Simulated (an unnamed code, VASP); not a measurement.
# Two plane-wave programs on Si2Ge3

INCAR

```
SYSTEM = Si2Ge3
PREC = Accurate ; ENCUT = 600
EDIFF = 1E-6 ; ISMEAR = 0
SIGMA = 0.1 ; LREAL = .FALSE.
LASPH = .TRUE. ; NELM = 80
ALGO = Normal ; ISIF = 3
LWAVE = .FALSE. ; LCHARG = .FALSE.
GGA = PE ; IBRION = 2
NSW = 90 ; EDIFFG = -0.04
```

The input KPOINTS:

```
Automatic mesh
0
G
  6 6 4
  0 0 0
```

File POSCAR:

```
Si2Ge3
1.0
    3.5949866900      0.0000000000      0.0000000000
    0.0000000000      3.5949866900      0.0000000000
    0.0000000000      0.0000000000      6.7715305700
Si Ge
2 3
Direct
    0.0000000000      0.0000000000      0.5000000000
    0.5000000000      0.5000000000      0.0000000000
    0.0000000000      0.0000000000      0.0000000000
    0.0000000000      0.5000000000      0.0000000000
    0.5000000000      0.0000000000      0.0000000000
```

Input for the unnamed code:

```yaml
crystal:
  lattice:
    - [3.59498669, 0.0, 0.0]
    - [0.0, 3.59498669, 0.0]
    - [0.0, 0.0, 6.77153057]
  atoms:
    - { symbol: Si, position: [0.0, 0.0, 0.5] }
    - { symbol: Si, position: [0.5, 0.5, 0.0] }
    - { symbol: Ge, position: [0.0, 0.0, 0.0] }
    - { symbol: Ge, position: [0.0, 0.5, 0.0] }
    - { symbol: Ge, position: [0.5, 0.0, 0.0] }
basis:
  ecutwfc: 420
kpoints:
  mp_grid: { grid: [6, 6, 4] }
hamiltonian:
  xc: pbe
scf:
  occupations: { method: gaussian, width: 0.1 }
  lower_state_search: "off"
output:
  forces: true
  stress: true
  eigenvalues: true
relax:
  adjacent_minimum: "off"
  f_tol: 0.04
  max_steps: 70
  cell: { stress_tol: 0.4 }
```

Alike in both runs: task relaxation of cell and atoms; functional PBE; k mesh 6 × 6 × 4; occupations gaussian, width 0.1 eV; no spin polarisation.

```csv
,VASP,unnamed code
version,VASP 6.6.1,unnamed code
potentials or method,"VASP PAW PBE potentials, release 64 (Si, Ge_d), cutoff 600 eV","scalar-relativistic, plane waves, PAW"
valence electrons in the cell,50,50
```

```csv
,VASP,unnamed code,unnamed code less VASP
"gap on the k mesh at the Fermi level, each at its own relaxed structure (eV)",none,none,-
relaxed volume (Å³/atom),25.84,25.89,+0.047
relaxed cell length with the largest relative difference (Å),4.977,4.985,+0.0080
```

A gap of «none» marks a metal or a gap that the smearing closes.

Noted on VASP's run: the volume moved by over 15 %.

Run times:

|  | unnamed code | VASP |
| --- | --- | --- |
| wall time | 93 s | not given |
| run on | 1 thread | 1 core |
| processor | Arm Neoverse V2 | Intel Xeon 6975P-C |
| launch command | `dft run input.yaml --threads 1 --pin off --max-ram 2048MiB --backend cpu --events-out ev --progress --plain --runs-dir out` | `mpirun -np 1 vasp_std > vasp.out` |

Each time is that of a single run on a shared host, so it is rough. The unnamed code's time covers its whole relaxation, of 17 steps. The unnamed code was a development build. These times show the scale of the cost.
